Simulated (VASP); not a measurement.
# BeTeS4 (F-43m) in VASP: a series of runs

The runs below take BeTeS4 through relaxation of cell and atoms, with PBE.

All numbers are computed with VASP 6.6.1; they aren't measurements. Logs are shortened: lines on timing, memory, paths and dates and some standing lists are left out, and cuts for length are marked.

### Step 1. The cell of the first run

The structure is cubic, space group F-43m (No. 216). The conventional cell has a = 8.174 Å, b = 8.174 Å, c = 8.174 Å, α = 90.00°, β = 90.00°, γ = 90.00°. Within 4.5 Å of Be (site symmetry -43m) lie 12 S at 3.39 Å and 4 Te at 3.54 Å. Te (site symmetry -43m) has 12 S at 3.39 Å and 4 Be at 3.54 Å within 4.5 Å. S (site symmetry 3m) has 6 S at 2.86 to 2.92 Å and 3 Be at 3.39 Å and 3 Te at 3.39 Å within 3.8 Å.

The cell was built from a structure type or drawn by symmetry, and may not be a known phase.

### Step 2. Relaxation of cell and atoms, PBE

INCAR

```
PREC = Accurate ; ENCUT = 600
EDIFF = 1E-7 ; ISMEAR = 0
SIGMA = 0.15 ; LREAL = F
LASPH = T ; NELM = 120
ALGO = Normal ; ISIF = 3
LWAVE = F ; LCHARG = F
GGA = PE ; IBRION = 2
NSW = 36 ; EDIFFG = -0.08
GGA_COMPAT = F ; NELMIN = 4
```

KPOINTS

```
regular mesh
0
Gamma
  3 3 3
```

POSCAR

```
BeTeS4
1.0
    0.0000000000      4.0868368800      4.0868368800
    4.0868368800      0.0000000000      4.0868368800
    4.0868368800      4.0868368800      0.0000000000
Be Te S
1 1 4
Direct
    0.0000000000      0.0000000000      0.0000000000
    0.2500000000      0.2500000000      0.2500000000
    0.1209380600      0.6263539800      0.6263539800
    0.6263539800      0.6263539800      0.6263539800
    0.6263539800      0.6263539800      0.1209380600
    0.6263539800      0.1209380600      0.6263539800
```

Potentials or basis: VASP PAW PBE potentials, release 64 (Be, Te, S).

Launch:

```sh
$ cat potpaw_PBE.64/Be/POTCAR potpaw_PBE.64/Te/POTCAR potpaw_PBE.64/S/POTCAR > POTCAR
$ mpirun -np 1 vasp_std > vasp.out
```

OUTCAR:

```text
PREC = Accurate
   ENCUT = 600
   EDIFF = 1E-7
   ISMEAR = 0
   LREAL = F
   LASPH = T
   NELM = 120
   ISIF = 3
   GGA = PE
   IBRION = 2
   NSW = 36
   EDIFFG = -0.08
   NELMIN = 4

 ion  position               nearest neighbor table
   1  0.000  0.000  0.000-
   2  0.250  0.250  0.250-
   3  0.121  0.626  0.626-
   4  0.626  0.626  0.626-
   5  0.626  0.626  0.121-
   6  0.626  0.121  0.626-

  LATTYP: Found a face centered cubic cell.
 ALAT       =     8.1736737600

  Lattice vectors:

 A1 = (   0.0000000000,   4.0868368800,   4.0868368800)
 A2 = (   4.0868368800,   0.0000000000,   4.0868368800)
 A3 = (   4.0868368800,   4.0868368800,   0.0000000000)

Analysis of symmetry for initial positions (statically):
=====================================================================
 Subroutine PRICEL returns:
 Original cell was already a primitive cell.

 Routine SETGRP: Setting up the symmetry group for a
 face centered cubic supercell.

 Subroutine GETGRP returns: Found 24 space group operations
 (whereof 24 operations were pure point group operations)
 out of a pool of 48 trial point group operations.

The static configuration has the point symmetry T_d .

Analysis of symmetry for dynamics (positions and initial velocities):
=====================================================================
 Subroutine PRICEL returns:
 Original cell was already a primitive cell.

 Routine SETGRP: Setting up the symmetry group for a
 face centered cubic supercell.

 Subroutine GETGRP returns: Found 24 space group operations
 (whereof 24 operations were pure point group operations)
 out of a pool of 48 trial point group operations.

The dynamic configuration has the point symmetry T_d .

 Subroutine INISYM returns: Found 24 space group operations
 (whereof 24 operations are pure point group operations),
 and found     1 'primitive' translations

----------------------------------------------------------------------------------------

                                     Primitive cell

  volume of cell :     136.5186

  direct lattice vectors                    reciprocal lattice vectors
     0.000000000  4.086836880  4.086836880    -0.122344007  0.122344007  0.122344007
     4.086836880  0.000000000  4.086836880     0.122344007 -0.122344007  0.122344007
     4.086836880  4.086836880  0.000000000     0.122344007  0.122344007 -0.122344007

  length of vectors
     5.779660143  5.779660143  5.779660143     0.211906036  0.211906036  0.211906036

  position of ions in fractional coordinates (direct lattice)
     0.000000000  0.000000000  0.000000000
     0.250000000  0.250000000  0.250000000
     0.120938060  0.626353980  0.626353980
     0.626353980  0.626353980  0.626353980
     0.626353980  0.626353980  0.120938060
     0.626353980  0.120938060  0.626353980

  ion indices of the primitive-cell ions
   primitive index   ion index
                 1           1
                 2           2
                 3           3
                 4           4
                 5           5
                 6           6

----------------------------------------------------------------------------------------

 KPOINTS: regular mesh

Automatic generation of k-mesh.
 Grid dimensions read from file:
 generate k-points for:    3    3    3

 Generating k-lattice:

  Cartesian coordinates                     Fractional coordinates (reciprocal lattice)
    -0.040781336  0.040781336  0.040781336     0.333333333  0.000000000  0.000000000
     0.040781336 -0.040781336  0.040781336     0.000000000  0.333333333  0.000000000
     0.040781336  0.040781336 -0.040781336     0.000000000  0.000000000  0.333333333

  Length of vectors
     0.070635345  0.070635345  0.070635345

  Shift w.r.t. Gamma in fractional coordinates (k-lattice)
     0.000000000  0.000000000  0.000000000

 Subroutine IBZKPT returns following result:
 ===========================================

 Found      4 irreducible k-points:

 Following reciprocal coordinates:
            Coordinates               Weight
  0.000000  0.000000  0.000000      1.000000
  0.333333  0.000000  0.000000      8.000000
  0.333333  0.333333  0.000000      6.000000
 -0.333333  0.333333  0.000000     12.000000
   k-points           NKPTS =      4   k-points in BZ     NKDIM =      4   number of bands    NBANDS=     20
   number of dos      NEDOS =    301   number of ions     NIONS =      6
   total plane-waves  NPLWV = 110592
   dimension x,y,z NGX =    48 NGY =   48 NGZ =   48
   dimension x,y,z NGXF=    96 NGYF=   96 NGZF=   96
   ions per type =               1   1   4
   NGX,Y,Z   is equivalent  to a cutoff of  13.81, 13.81, 13.81 a.u.
   NGXF,Y,Z  is equivalent  to a cutoff of  27.61, 27.61, 27.61 a.u.
 SYSTEM =  unknown system
   PREC   = accura    normal or accurate (medium, high low for compatibility)
   ISTART =      0    job   : 0-new  1-cont  2-samecut
   ICHARG =      2    charge: 1-file 2-atom 10-const
   ISPIN  =      1    spin polarized calculation?
   LNONCOLLINEAR =      F non collinear calculations
   LSORBIT =      F    spin-orbit coupling
   LASPH  =      T    aspherical Exc in radial PAW
   ENCUT  =  600.0 eV  44.10 Ry    6.64 a.u.  11.54 11.54 11.54*2*pi/ulx,y,z
   NELM   =    120;   NELMIN=  4; NELMDL= -5     # of ELM steps
   EDIFF  = 0.1E-06   stopping-criterion for ELM
   LREAL  =      F    real-space projection
   EDIFFG = -.8E-01   stopping-criterion for IOM
   NSW    =     36    number of steps for IOM
   IBRION =      2    ionic relax: 0-MD 1-quasi-New 2-CG
   NFREE  =      1    steps in history (QN), initial steepest desc. (CG)
   ISIF   =      3    stress and relaxation
   ISYM   =      2    0-nonsym 1-usesym 2-fastsym
   POTIM  = 0.5000    time-step for ionic-motion
   TEBEG  =    0.0;   TEEND  =   0.0 temperature during run
   PSTRESS=    0.0 pullay stress
   NELECT =      32.0000    total number of electrons
   NUPDOWN=      -1.0000    fix difference up-down
   EMIN   =  10.00;   EMAX   =-10.00  energy-range for DOS
   EFERMI =   0.00;   METHOD = LEGACY
   ISMEAR =     0;   SIGMA  =   0.15  broadening in eV -4-tet -1-fermi 0-gaus
   EFERMI_NEDOS =   21; number of points for ismear=-14 and -15
   IALGO  =     38    algorithm
   IMIX   =      4    mixing-type and parameters
     AMIX     =   0.40;   BMIX     =  1.00
     AMIX_MAG =   1.60;   BMIX_MAG =  1.00
  volume/ion in A,a.u.               =      22.75       153.55
  Fermi-wavevector in a.u.,A,eV,Ry     =   1.009394  1.907479 13.862662  1.018877
  Thomas-Fermi vector in A             =   2.142320
   LORBIT       =      0    0 simple, 1 ext, 2 COOP (PROOUT), +10 PAW based schemes
   GGA     = PE    functional components
   LHFCALC =     F    Hartree Fock is set to
   AEXX    =    0.0000 exact exchange contribution
   IVDW    =     0    specifies the selected vdW correction
   LEPSILON=     F    determine dielectric tensor
   LRPA    =     F    only Hartree local field effects (RPA)
 conjugate gradient relaxation of ions
 non-spin polarized calculation
 Gauss-broadening in eV      SIGMA  =   0.15
  energy-cutoff  :      600.00
  volume of cell :      136.52
 maximum number of plane-waves:      4576
 NGX is ok and might be reduce to    48
   NGX = 23   NGY = 23   NGZ = 23

--------------------------------------- Ionic step        1  -------------------------------------------

 number of electron      32.0000000 magnetization

 Free energy of the ion-electron system (eV)
  ---------------------------------------------------
  ext. energy  EPLUGINS =         0.00000000
  ---------------------------------------------------
  free energy    TOTEN  =       -15.26302974 eV

  energy without entropy =      -15.16644407  energy(sigma->0) =      -15.21473691

 E-fermi :   4.1500     XC(G=0):  -9.4348

 val. band max:        3.9381366673   @ k =  -0.3333   0.3333   0.0000
 cond. band min:       4.1571826670   @ k =  -0.3333   0.3333   0.0000
 fundamental gap:      0.2190459997
 Fermi energy:         4.1499819894

 k-point     1 :       0.0000    0.0000    0.0000
  band No.  band energies     occupation
      1     -10.0623      2.00000
      2      -6.9907      2.00000
      3      -6.9907      2.00000
      4      -6.9907      2.00000
      5      -6.2019      2.00000
      6      -1.7812      2.00000
[... 12 lines left out ...]
     19       5.8923      0.00000
     20       5.8923      0.00000
[... 329 lines left out ...]
 POSITION                                       TOTAL-FORCE (eV/Angst)
 -----------------------------------------------------------------------------------
      0.00000      3.80886      3.80886        -0.000000     -0.000000     -0.000000
      1.90443      1.90443      1.90443        -0.000000     -0.000000     -0.000000
      4.71220      2.90553      2.90553        -0.055698      0.055698      0.055698
      4.71220      4.71220      4.71220        -0.055698     -0.055698     -0.055698
      2.90553      2.90553      4.71220         0.055698      0.055698     -0.055698
      2.90553      4.71220      2.90553         0.055698     -0.055698      0.055698
 -----------------------------------------------------------------------------------
    total drift:                               -0.000000     -0.000000     -0.000000

  FREE ENERGIE OF THE ION-ELECTRON SYSTEM (eV)
  ---------------------------------------------------
  free  energy   TOTEN  =       -16.3103006985 eV

  energy  without entropy=      -16.2392478866  energy(sigma->0) =      -16.27477429

--------------------------------------- Ionic step        8  -------------------------------------------

 number of electron      32.0000001 magnetization

 Free energy of the ion-electron system (eV)
  ---------------------------------------------------
  ext. energy  EPLUGINS =         0.00000000
  ---------------------------------------------------
  free energy    TOTEN  =       -16.31114897 eV

  energy without entropy =      -16.24256415  energy(sigma->0) =      -16.27685656

 E-fermi :   6.8124     XC(G=0): -10.3626

 val. band max:        6.7956428924   @ k =   0.3333   0.3333   0.0000
 cond. band min:       6.9319667743   @ k =  -0.3333   0.3333   0.0000
 fundamental gap:      0.1363238819
 Fermi energy:         6.8124195550

 k-point     1 :       0.0000    0.0000    0.0000
  band No.  band energies     occupation
      1      -9.5030      2.00000
      2      -4.8371      2.00000
      3      -4.8371      2.00000
      4      -4.8371      2.00000
      5      -3.6864      2.00000
      6      -1.1653      2.00000
[... 12 lines left out ...]
     19       8.8582      0.00000
     20       8.8582      0.00000
[... 89 lines left out ...]
 POSITION                                       TOTAL-FORCE (eV/Angst)
 -----------------------------------------------------------------------------------
      0.00000      0.00000      0.00000         0.000000     -0.000000     -0.000000
      1.89989      1.89989      1.89989         0.000000     -0.000000     -0.000000
      4.70267      2.89688      2.89688        -0.042572      0.042572      0.042572
      4.70267      4.70267      4.70267        -0.042572     -0.042572     -0.042572
      2.89688      2.89688      4.70267         0.042572      0.042572     -0.042572
      2.89688      4.70267      2.89688         0.042572     -0.042572      0.042572
 -----------------------------------------------------------------------------------
    total drift:                               -0.000000     -0.000000     -0.000000

  FREE ENERGIE OF THE ION-ELECTRON SYSTEM (eV)
  ---------------------------------------------------
  free  energy   TOTEN  =       -16.3111489665 eV

  energy  without entropy=      -16.2425641462  energy(sigma->0) =      -16.27685656

 reached required accuracy - stopping structural energy minimisation
```

Wall time 86 s (1 thread of Intel Xeon 6975P-C (Granite Rapids), shared host); peak memory 0.34 GiB.

What came out:

```
Free energy                           : -16.3111 eV
Relaxed volume                        : 18.29 Å³/atom
Relaxed cell                          : a = 5.374 Å, b = 5.374 Å, c = 5.374 Å, α = 60.00°, β = 60.00°, γ = 60.00°
Space group after relaxing (to 0.1 Å) : F-43m (No. 216)
Energy gained by relaxing             : 174.7 meV/atom
Ionic steps                           : 8
Pressure after relaxing               : -0.2 GPa
Largest force after relaxing          : 0.074 eV/Å
Band gap on the k mesh                : zero (bands 16 and 17 overlap by 1.24 eV)
```

Forces in eV/Å, atoms in the order of the input:
```
Be   0.000  0.000  0.000
Te   0.000  0.000  0.000
S   -0.043  0.043  0.043
S   -0.043 -0.043 -0.043
S    0.043  0.043 -0.043
S    0.043 -0.043  0.043
```

The path:
```
step  energy change (eV)  largest force (eV/Å)  pressure (GPa)  volume (Å³)
   1              0.0000                0.1357           -8.91       136.52
   2             -0.9184                0.3506           -2.19       113.00
   3             -0.9488                0.3991           -0.10       109.11
   4             -0.9489                0.4058            0.20       108.61
   5             -0.9824                0.4066            0.27       108.29
   6             -1.0393                0.0362            1.14       107.33
   7             -1.0473                0.0965           -0.57       110.51
   8             -1.0481                0.0737           -0.18       109.72
```

Final structure:
```
Be Te S
1.0
     0.00000    3.79977    3.79977
     3.79977    0.00000    3.79977
     3.79977    3.79977    0.00000
Be Te S
1 1 4
Direct
  0.00000 0.00000 0.00000
  0.25000 0.25000 0.25000
  0.14357 0.61881 0.61881
  0.61881 0.61881 0.61881
  0.61881 0.61881 0.14357
  0.61881 0.14357 0.61881
```

Caveat: the k points lie up to 0.48 Å⁻¹ apart in the final cell, too coarse for converged energies and pressures of a metal; the volume moved by over 15 % at a fixed basis, so the end points are rough; spin-orbit coupling is left out, which moves the levels of the heavy elements; the relaxation stopped at a loose force limit of 0.08 eV/Å, so its end isn't a converged minimum.

### Step 3. Relaxation of cell and atoms, PBE

This run uses another cell than the first one, of 23.40 Å³/atom.

INCAR is that of step 2.

KPOINTS

```
Automatic mesh
0
Gamma
  3 3 3
```

POSCAR

```
BeTeS4
1.0
    0.0000000000      4.1252634500      4.1252634500
    4.1252634500      0.0000000000      4.1252634500
    4.1252634500      4.1252634500      0.0000000000
Be Te S
1 1 4
Direct
    0.7500000000      0.7500000000      0.7500000000
    0.2500000000      0.2500000000      0.2500000000
    0.8565202400      0.4304392900      0.8565202400
    0.8565202400      0.8565202400      0.4304392900
    0.8565202400      0.8565202400      0.8565202400
    0.4304392900      0.8565202400      0.8565202400
```

Potentials or basis: VASP PAW PBE potentials, release 64 (Be, Te, S).

Launch:

```sh
$ cat potpaw_PBE.64/Be/POTCAR potpaw_PBE.64/Te/POTCAR potpaw_PBE.64/S/POTCAR > POTCAR
$ mpirun -np 1 vasp_std > vasp.out
```

It took 2.4 min on 1 thread of Intel Xeon 6975P-C (Granite Rapids), shared host; peak memory 0.34 GiB.

Results (log left out):

```yaml
Free_energy: -19.3185 eV
Relaxed_volume: 23.59 Å³/atom
Relaxed_cell: a = 5.850 Å, b = 5.850 Å, c = 5.850 Å, α = 60.00°, β = 60.00°, γ = 60.00°
Space_group_after_relaxing_to_0.1_Å: F-43m (No. 216)
Energy_gained_by_relaxing: 1825.8 meV/atom
Ionic_steps: 12
Pressure_after_relaxing: 0.5 GPa
Largest_force_after_relaxing: 0.042 eV/Å
Band_gap_on_the_k_mesh: zero (bands 16 and 17 overlap by 0.85 eV)
```

Forces on the atoms (eV/Å):
```
Be   0.000  0.000  0.000
Te   0.000  0.000  0.000
S    0.024 -0.024  0.024
S    0.024  0.024 -0.024
S   -0.024 -0.024 -0.024
S   -0.024  0.024  0.024
```

Step by step:
| step | energy change (eV) | largest force (eV/Å) | pressure (GPa) | volume (Å³) |
| --- | --- | --- | --- | --- |
| 1 | 0.0000 | 15.3087 | 31.01 | 140.41 |
| 2 | -6.0953 | 0.4556 | -5.77 | 254.00 |
| 3 | -6.7966 | 0.5908 | -6.61 | 240.01 |
| 4 | -7.5688 | 0.6809 | -7.22 | 226.65 |
| 5 | -10.0357 | 0.5133 | -5.14 | 180.10 |
| 6 | -9.8840 | 2.0327 | -1.27 | 166.89 |
| 7 | -10.0843 | 0.8725 | -4.25 | 175.98 |
| 8 | -10.0845 | 0.9756 | -3.99 | 174.97 |
| 9 | -10.5826 | 0.9459 | -2.80 | 160.38 |
| 10 | -10.9278 | 0.4441 | 1.20 | 140.18 |
| 11 | -10.9522 | 0.1895 | 0.31 | 141.97 |
| 12 | -10.9548 | 0.0423 | 0.49 | 141.54 |

Final structure:
```
CELL_PARAMETERS angstrom
0.00000 4.13637 4.13637
4.13637 0.00000 4.13637
4.13637 4.13637 0.00000
ATOMIC_POSITIONS crystal
Be 0.75000 0.75000 0.75000
Te 0.25000 0.25000 0.25000
S 0.88922 0.33234 0.88922
S 0.88922 0.88922 0.33234
S 0.88922 0.88922 0.88922
S 0.33234 0.88922 0.88922
```

Levels at points of the mesh, in eV from the Fermi level:
| k point | band 12 | band 13 | band 14 | band 15 | band 16 | band 17 | band 18 | band 19 |
| --- | --- | --- | --- | --- | --- | --- | --- | --- |
| (0.00, 0.00, 0.00) | -1.06 | -1.06 | -1.06 | 0.73 | 0.73 | 0.73 | 1.26 | 1.26 |

Caveat: the k points lie up to 0.44 Å⁻¹ apart in the final cell, too coarse for converged energies and pressures of a metal; spin-orbit coupling is left out, which moves the levels of the heavy elements; the relaxation stopped at a loose force limit of 0.08 eV/Å, so its end isn't a converged minimum.
